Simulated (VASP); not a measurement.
Set up this calculation in VASP 6.6.1, as the native input.

| Item | Value |
| --- | --- |
| Task | single point |
| Functional | PBE |
| Potentials or basis | VASP PAW PBE potentials, release 64 (Hg) |
| Cutoff | 520 eV |
| k mesh | 10 × 10 × 10 |
| Occupations | fermi-dirac, width 0.03 eV |
| Spin | no spin polarisation |
| Dipole correction | no |
| Further INCAR settings | ALGO = Normal; EDIFF = 1e-07; NBANDS = 19 |

The structure of Hg lies in POSCAR:

```
Hg
1.0
    0.0000000000      3.9022803698      3.9022803698
    3.9022803698      0.0000000000      3.9022803698
    3.9022803698      3.9022803698      0.0000000000
Hg
2
Direct
    0.0000000000      0.0000000000      0.0000000000
    0.2500000000      0.2500000000      0.2500000000
```

The input as run:

INCAR

```
PREC     = Accurate       # precision mode
ENCUT    = 520            # plane-wave cutoff, eV
EDIFF    = 1E-7           # SCF threshold, eV
ISMEAR   = -1             # smearing method
SIGMA    = 0.03           # smearing width, eV
LREAL    = False          # projectors in reciprocal space
LASPH    = True           # aspherical terms in the spheres
NELM     = 60             # most SCF steps
ALGO     = Normal         # electronic algorithm
ISIF     = 2              # what is computed and relaxed
LWAVE    = False          # write WAVECAR
LCHARG   = True           # write CHGCAR
GGA      = PE             # functional
LELF     = True           # ELF
LVHAR    = True         
NBANDS   = 19             # bands
```

KPOINTS

```
Automatic mesh
0
Gamma
  10 10 10
```

Potentials or basis: VASP PAW PBE potentials, release 64 (Hg).

Command:

```sh
$ cat potpaw_PBE.64/Hg/POTCAR > POTCAR
$ mpirun -np 1 vasp_std > vasp.out
```

It gave:

```json
{
 "Pressure": "-0.1 GPa",
 "Band gap on the k mesh": "0.81 eV (least direct gap 3.04 eV)"
}
```

Caveat: spin-orbit coupling is left out, which moves the levels of the heavy elements.

Wall time 69 s on 1 thread of Intel(R) Xeon(R) Platinum 8488C (Sapphire Rapids) (shared host), peak memory 0.29 GiB.
